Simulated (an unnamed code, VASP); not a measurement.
Ir: VASP beside the unnamed code

POSCAR

```
Ir
1.0
    0.0000000000      1.8717075000      1.9676925000
    1.8717075000      0.0000000000      1.9676925000
    1.8717075000      1.8717075000      0.0000000000
Ir
1
Direct
    0.0000000000      0.0000000000      0.0000000000
```

INCAR.step1

```
SYSTEM = Ir
PREC = Accurate
ENCUT = 620
ISMEAR = 0
SIGMA = 0.15
LREAL = .FALSE.
LASPH = .TRUE.
NELM = 120
NBANDS = 14
GGA = PE
ALGO = Normal
EDIFF = 1E-5
LWAVE = .TRUE.
LCHARG = .FALSE.
GGA_COMPAT = .FALSE.
```

INCAR.step2

```
SYSTEM = Ir
PREC = Accurate
ENCUT = 620
EDIFF = 1E-6
ISMEAR = 0
SIGMA = 0.15
LREAL = .FALSE.
LASPH = .TRUE.
NELM = 120
ALGO = Normal
ISIF = 2
LWAVE = .FALSE.
LCHARG = .FALSE.
METAGGA = R2SCAN
LMIXTAU = .TRUE.
NBANDS = 14
ISTART = 1
GGA_COMPAT = .FALSE.
```

KPOINTS

```
regular mesh
0
G
  22 22 22
  0 0 0
```

Input for the unnamed code:

```yaml
crystal:
  lattice:
    - [0.0, 1.8717075, 1.9676925]
    - [1.8717075, 0.0, 1.9676925]
    - [1.8717075, 1.8717075, 0.0]
  atoms:
    - { symbol: Ir, position: [0.0, 0.0, 0.0] }
basis:
  ecutwfc: 500
kpoints:
  mp_grid: { grid: [22, 22, 22] }
hamiltonian:
  xc: r2scan
scf:
  occupations: { method: gaussian, width: 0.15 }
output:
  forces: true
  stress: true
  eigenvalues: true
```

Change from the starting cell: strain -0.025 along x and y, +0.025 along z, atoms carried along.

Alike in both runs: task single point; functional r2SCAN; k mesh 22 × 22 × 22; occupations gaussian, width 0.15 eV; no spin polarisation.

```csv
,VASP,unnamed code
version,VASP 6.6.1,unnamed code
potentials or method,"VASP PAW PBE potentials, release 64 (Ir_sv_GW)","scalar-relativistic, plane waves, PAW"
plane-wave cutoff (eV),620,500
valence electrons in the cell,17,17
```

|  | VASP | unnamed code | unnamed code less VASP |
| --- | --- | --- | --- |
| gap on the k mesh at the Fermi level (eV) | none | none | - |
| pressure (GPa) | 11.9 | 12.9 | +0.96 |
| traceless stress, the component that is largest in VASP (GPa) | -14.05 | -14.05 | -0.005 |

VASP's potentials were made for PBE, not for r2SCAN. A gap of «none» marks a metal or a gap that the smearing closes.

Spin-orbit coupling is off throughout.

Time and hardware:

- unnamed code: 13 s of wall time on 1 thread of an AMD EPYC 7R43 (Zen 3), started by `dft run input.yaml --threads 1 --pin off --max-ram 2560MiB --backend cpu --events-out ev --progress --plain --runs-dir out`.

Each time is that of a single run on a host shared with other jobs, which can slow it. A time includes anything else that the run computed. The unnamed code was a development build.
